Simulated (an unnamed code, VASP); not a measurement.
## One calculation of MnO, two programs

Contents of POSCAR:

```
MnO
1.0
    0.0000000000      2.1938512115      2.1938512115
    2.1938512115      0.0000000000      2.1938512115
    2.1938512115      2.1938512115      0.0000000000
Mn O
1 1
Direct
    0.0000000000      0.0000000000      0.0000000000
    0.5000000000      0.5000000000      0.5000000000
```

The input INCAR.step1:

```
SYSTEM = MnO
ALGO = Normal
EDIFF = 1E-4
ENCUT = 520
GGA = PE
ISMEAR = -1
ISPIN = 2
LASPH = .TRUE.
LCHARG = .FALSE.
LMAXMIX = 4
LREAL = .FALSE.
LWAVE = .TRUE.
MAGMOM = 4 0
NBANDS = 20
NELM = 150
PREC = Accurate
SIGMA = 0.05
```

INCAR.step2

```
SYSTEM = MnO
ALGO = Normal
EDIFF = 1E-6
ENCUT = 520
ISIF = 2
ISMEAR = -1
ISPIN = 2
ISTART = 1
IVDW = 13
LASPH = .TRUE.
LCHARG = .FALSE.
LMAXMIX = 4
LMIXTAU = .TRUE.
LORBIT = 11
LREAL = .FALSE.
LWAVE = .FALSE.
MAGMOM = 4 0
METAGGA = R2SCAN
NBANDS = 20
NELM = 150
PREC = Accurate
SIGMA = 0.05
VDW_A1 = 0.51559235
VDW_A2 = 5.77342911
VDW_S6 = 1.0
VDW_S8 = 0.6018749
```

The input KPOINTS:

```
k-points
0
G
  10 10 10
  0 0 0
```

The input input.yaml:

```yaml
crystal:
  lattice:
    - [0.0, 2.1938512115, 2.1938512115]
    - [2.1938512115, 0.0, 2.1938512115]
    - [2.1938512115, 2.1938512115, 0.0]
  atoms:
    - { symbol: Mn, position: [0.0, 0.0, 0.0], spin: 4.0 }
    - { symbol: O, position: [0.5, 0.5, 0.5] }
hamiltonian:
  xc: r2scan
  pseudopotentials: { kind: paw }
  dispersion: d4
magnetization:
  spin_polarized: true
kpoints:
  mp_grid: { grid: [10, 10, 10] }
scf:
  occupations: { method: fermi_dirac, width: 0.05 }
output:
  forces: true
  stress: true
  eigenvalues: true
  write_density: true
  write_potential: true
  elf: true
  volumetric_format: npy
```

Alike in both runs: task single point; functional r2SCAN; dispersion D4; k mesh 10 × 10 × 10; occupations fermi-dirac, width 0.05 eV; collinear spin.

```csv
,VASP,unnamed code
version,VASP 6.6.1,unnamed code
potentials or method,"VASP PAW PBE potentials, release 64 (Mn_pv, O)",unnamed-code PAW
plane-wave cutoff (eV),520,500
valence electrons in the cell,19,21
```

The unnamed code gave:

```
gap on the k mesh at the Fermi level (eV)                     : none
pressure (GPa)                                                : 6.2
net moment per atom (μB)                                      : 2.49
size of the moment on the site where the two differ most (μB) : 4.22
```

Question: Estimate VASP's values.

Answer: gap on the k mesh at the Fermi level (eV): none; pressure (GPa): 6.5; net moment per atom (μB): 2.49; size of the moment on the site where the two differ most (μB): 4.52.

VASP's potentials were made for PBE, not for r2SCAN. Site moments also hang on the region over which each program counts them. A gap of «none» marks a metal or a gap that the smearing closes. VASP's potentials hold 19 valence electrons a cell and the unnamed code's 21, so a difference there can come from the potentials and not from the codes.

Noted on the unnamed code's run: the magnetic or orbital state may not be the lowest.

Cost of the runs:

|  | VASP | unnamed code |
| --- | --- | --- |
| wall time | not given | 4.1 s |
| run on | 1 core | 2 threads |
| processor | Intel Xeon 6975P-C (Granite Rapids) | AMD EPYC 7B13 (Zen 3) |
| launch command | `mpirun -np 1 vasp_std > vasp.out` | `dft run input.yaml --threads 2 --pin off --max-ram 5120MiB --backend cpu --events-out ev --progress --plain --runs-dir out` |

Each time is that of a single run on a host shared with other jobs, which can slow it. A run may also have computed things that aren't shown. The unnamed code was a development build.
